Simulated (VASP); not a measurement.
# ZrS2 in VASP: single point with PBE+D4

Aim: the single point of ZrS2 with PBE+D4.

All numbers are computed with VASP 6.6.1; they aren't measurements. Logs are shortened: lines on timing, memory, paths and dates and some standing lists are left out, and cuts for length are marked.

**1. The cell of the first run**

The cell holds a slab with vacuum, 3 atoms: a = 3.681 Å, b = 3.681 Å, c = 23.720 Å, α = 90.00°, β = 90.00°, γ = 120.00°.

**2. Single point, PBE+D4**

Input file INCAR:

```
  ALGO = Normal
  DIPOL = 0.5 0.5 0.382
  EDIFF = 1E-6
  ENCUT = 400
  GGA = PE
  GGA_COMPAT = False
  IDIPOL = 3
  ISIF = 2
  ISMEAR = 0
  IVDW = 13
  LASPH = True
  LCHARG = True
  LDIPOL = True
  LELF = True
  LREAL = False
  LVACPOTAV = True
  LVHAR = True
  LWAVE = False
  NBANDS = 19
  NELM = 120
  NELMDL = -8
  PREC = Accurate
  SIGMA = 0.04
```

Input file KPOINTS:

```
k-points
0
Gamma
  12 12 1
```

Input file POSCAR:

```
ZrS2
1.0
    3.6805131201      0.0000000000      0.0000000000
   -1.8402565601      3.1874178610      0.0000000000
    0.0000000000      0.0000000000     23.7200000000
S Zr
2 1
Direct
    0.3333333333      0.6666666667      0.3208286290
    0.6666666667      0.3333333333      0.4423982481
    0.0000000000      0.0000000000      0.3815933496
```

Potentials or basis: VASP PAW PBE potentials, release 64 (S, Zr_sv).

Launch:

```
cat potpaw_PBE.64/S/POTCAR potpaw_PBE.64/Zr_sv/POTCAR > POTCAR
mpirun -np 1 vasp_std > vasp.out
```

OUTCAR:

```text
EDIFF = 1E-6
   ENCUT = 400
   GGA = PE
   ISIF = 2
   ISMEAR = 0
   IVDW = 13
   LASPH = True
   LREAL = False
   NELM = 120
   NELMDL = -8
   PREC = Accurate

 ion  position               nearest neighbor table
   1  0.333  0.667  0.321-   3 2.57   3 2.57   3 2.57
   2  0.667  0.333  0.442-   3 2.57   3 2.57   3 2.57
   3  0.000  0.000  0.382-   1 2.57   1 2.57   1 2.57   2 2.57   2 2.57   2 2.57

  LATTYP: Found a hexagonal cell.
 ALAT       =     3.6805131201
 C/A-ratio  =     6.4447535509

  Lattice vectors:

 A1 = (   3.6805131201,   0.0000000000,   0.0000000000)
 A2 = (  -1.8402565601,   3.1874178610,   0.0000000000)
 A3 = (   0.0000000000,   0.0000000000,  23.7200000000)

Analysis of symmetry for initial positions (statically):
=====================================================================
 Subroutine PRICEL returns:
 Original cell was already a primitive cell.

 Routine SETGRP: Setting up the symmetry group for a
 hexagonal supercell.

 Subroutine GETGRP returns: Found  6 space group operations
 (whereof  6 operations were pure point group operations)
 out of a pool of 24 trial point group operations.

The static configuration has the point symmetry C_3v.

Analysis of symmetry for dynamics (positions and initial velocities):
=====================================================================
 Subroutine PRICEL returns:
 Original cell was already a primitive cell.

 Routine SETGRP: Setting up the symmetry group for a
 hexagonal supercell.

 Subroutine GETGRP returns: Found  6 space group operations
 (whereof  6 operations were pure point group operations)
 out of a pool of 24 trial point group operations.

The dynamic configuration has the point symmetry C_3v.

 Subroutine INISYM returns: Found  6 space group operations
 (whereof  6 operations are pure point group operations),
 and found     1 'primitive' translations

----------------------------------------------------------------------------------------

                                     Primitive cell

  volume of cell :     278.2672

  direct lattice vectors                    reciprocal lattice vectors
     3.680513120  0.000000000  0.000000000     0.271701246  0.156866787  0.000000000
    -1.840256560  3.187417861  0.000000000     0.000000000  0.313733575  0.000000000
     0.000000000  0.000000000 23.720000000     0.000000000  0.000000000  0.042158516

  length of vectors
     3.680513120  3.680513120 23.720000000     0.313733575  0.313733575  0.042158516

  position of ions in fractional coordinates (direct lattice)
[... 81 lines left out ...]
   ISIF   =      2    stress and relaxation
   ISYM   =      2    0-nonsym 1-usesym 2-fastsym
   POTIM  = 0.5000    time-step for ionic-motion
   TEBEG  =    0.0;   TEEND  =   0.0 temperature during run
   PSTRESS=    0.0 pullay stress
   NELECT =      24.0000    total number of electrons
   NUPDOWN=      -1.0000    fix difference up-down
   EMIN   =  10.00;   EMAX   =-10.00  energy-range for DOS
   EFERMI =   0.00;   METHOD = LEGACY
   ISMEAR =     0;   SIGMA  =   0.04  broadening in eV -4-tet -1-fermi 0-gaus
   EFERMI_NEDOS =   21; number of points for ismear=-14 and -15
   IALGO  =     38    algorithm
   IMIX   =      4    mixing-type and parameters
     AMIX     =   0.40;   BMIX     =  1.00
     AMIX_MAG =   1.60;   BMIX_MAG =  1.00
  volume/ion in A,a.u.               =      92.76       625.95
  Fermi-wavevector in a.u.,A,eV,Ry     =   0.723310  1.366858  7.118263  0.523178
  Thomas-Fermi vector in A             =   1.813494
   LORBIT       =      0    0 simple, 1 ext, 2 COOP (PROOUT), +10 PAW based schemes
   GGA     = PE    functional components
   LHFCALC =     F    Hartree Fock is set to
   AEXX    =    0.0000 exact exchange contribution
   IVDW    =    13    specifies the selected vdW correction
   LEPSILON=     F    determine dielectric tensor
   LRPA    =     F    only Hartree local field effects (RPA)
 non-spin polarized calculation
 Gauss-broadening in eV      SIGMA  =   0.04
  energy-cutoff  :      400.00
  volume of cell :      278.27
 maximum number of plane-waves:      5130
   NGX = 13   NGY = 13   NGZ = 77

 dipolmoment           0.000000      0.000000     -0.000000 electrons x Angstroem

 number of electron      24.0000003 magnetization

 dipolmoment           0.000000      0.000000      0.000196 electrons x Angstroem

 Free energy of the ion-electron system (eV)
  ---------------------------------------------------
  ext. energy  EPLUGINS =         0.00000000
  ---------------------------------------------------
  free energy    TOTEN  =       -21.43251136 eV

  energy without entropy =      -21.43251136  energy(sigma->0) =      -21.43251136

 E-fermi :  -3.4571     XC(G=0):  -2.7684

 val. band max:       -3.7734879996   @ k =   0.0000   0.0000   0.0000
 cond. band min:      -2.5642797595   @ k =   0.5000   0.0000   0.0000
 fundamental gap:      1.2092082401
 Fermi energy:        -3.4571049371

 k-point     1 :       0.0000    0.0000    0.0000
  band No.  band energies     occupation
      1     -52.6380      2.00000
      2     -30.6984      2.00000
      3     -30.5463      2.00000
      4     -30.5463      2.00000
      5     -16.1320      2.00000
      6     -14.9746      2.00000
[... 395 lines left out ...]
      6     -14.9811      2.00000
[... 11 lines left out ...]
     18       4.9069      0.00000
     19       5.3042      0.00000

------------------------ aborting loop because EDIFF is reached ----------------------------------------

  DFT-D4 for vdW energy calculation

  Edisp (eV):   -0.59462

  FORCE on cell =-STRESS in cart. coord.  units (eV):
  Direction    XX          YY          ZZ          XY          YZ          ZX
  --------------------------------------------------------------------------------------
  -------------------------------------------------------------------------------------
  Total      -0.45574    -0.45574    -0.01215     0.00000     0.00000     0.00000
  in kB      -2.62401    -2.62401    -0.06993     0.00000     0.00000     0.00000
  external pressure =       -1.77 kB  Pullay stress =        0.00 kB

 VOLUME and BASIS-vectors are now :
 -----------------------------------------------------------------------------
  energy-cutoff  :      400.00
  volume of cell :      278.27
      direct lattice vectors                 reciprocal lattice vectors
     3.680513120  0.000000000  0.000000000     0.271701246  0.156866787  0.000000000
    -1.840256560  3.187417861  0.000000000     0.000000000  0.313733575  0.000000000
     0.000000000  0.000000000 23.720000000     0.000000000  0.000000000  0.042158516

 POSITION                                       TOTAL-FORCE (eV/Angst)
 -----------------------------------------------------------------------------------
     -0.00000      2.12495      7.61006         0.000000     -0.000000     -0.011769
      1.84026      1.06247     10.49369        -0.000000      0.000000      0.004376
      0.00000      0.00000      9.05139        -0.000000      0.000000      0.007393
 -----------------------------------------------------------------------------------
    total drift:                               -0.000000     -0.000000      0.000066

  FREE ENERGIE OF THE ION-ELECTRON SYSTEM (eV)
  ---------------------------------------------------
  free  energy   TOTEN  =       -22.0271265092 eV

  energy  without entropy=      -22.0271265092  energy(sigma->0) =      -22.02712651

 vacuum level on the upper side and lower side of the slab         2.680         2.677
```

stdout:

```text
POSCAR found type information on POSCAR S Zr
 POSCAR found :  2 types and       3 ions
 scaLAPACK will be used
 LDA part: xc-table for (Slater+PW92), standard interpolation
 POSCAR, INCAR and KPOINTS ok, starting setup
 FFT: planning ... GRIDC
 FFT: planning ... GRID_SOFT
 FFT: planning ... GRID
 WAVECAR not read
 entering main loop
 -----------------------------------------------------------------------------
|                                                                             |
|           W    W    AA    RRRRR   N    N  II  N    N   GGGG   !!!           |
|           W    W   A  A   R    R  NN   N  II  NN   N  G    G  !!!           |
|           W    W  A    A  R    R  N N  N  II  N N  N  G       !!!           |
|           W WW W  AAAAAA  RRRRR   N  N N  II  N  N N  G  GGG   !            |
|           WW  WW  A    A  R   R   N   NN  II  N   NN  G    G                |
|           W    W  A    A  R    R  N    N  II  N    N   GGGG   !!!           |
|                                                                             |
|     Did not find any points to average over, which means that no vacuum     |
|     field-free region was found. Please increase the size of  your cell     |
|     in the dimension of the dipole correction to obtain accurate            |
|     workfunction values.                                                    |
|                                                                             |
 -----------------------------------------------------------------------------
```

Run time: 1.8 min. Hardware: 1 thread of Intel Xeon 8481C, shared host; peak memory 0.31 GiB.

Results:

```yaml
Free_energy: -22.0271 eV
Largest_force: 0.012 eV/Å
Band_gap_on_the_k_mesh: 1.21 eV (least direct gap 1.70 eV)
Dispersion_energy_per_atom: -0.198 eV
```

Forces in eV/Å, atoms in the order of the input:
```
S    0.000  0.000 -0.012
S    0.000  0.000  0.004
Zr   0.000  0.000  0.007
```

Levels at points of the mesh, in eV from the valence-band top:
```tsv
k point	band 8	band 9	band 10	band 11	band 12	band 13	band 14	band 15	band 16	band 17
(0.00, 0.00, 0.00)	-2.62	-2.62	-0.79	0.00	0.00	1.70	1.70	2.66	5.28	5.28
(0.50, 0.00, 0.00)	-2.69	-2.38	-2.18	-1.11	-0.93	1.21	3.38	3.66	5.63	6.40
```
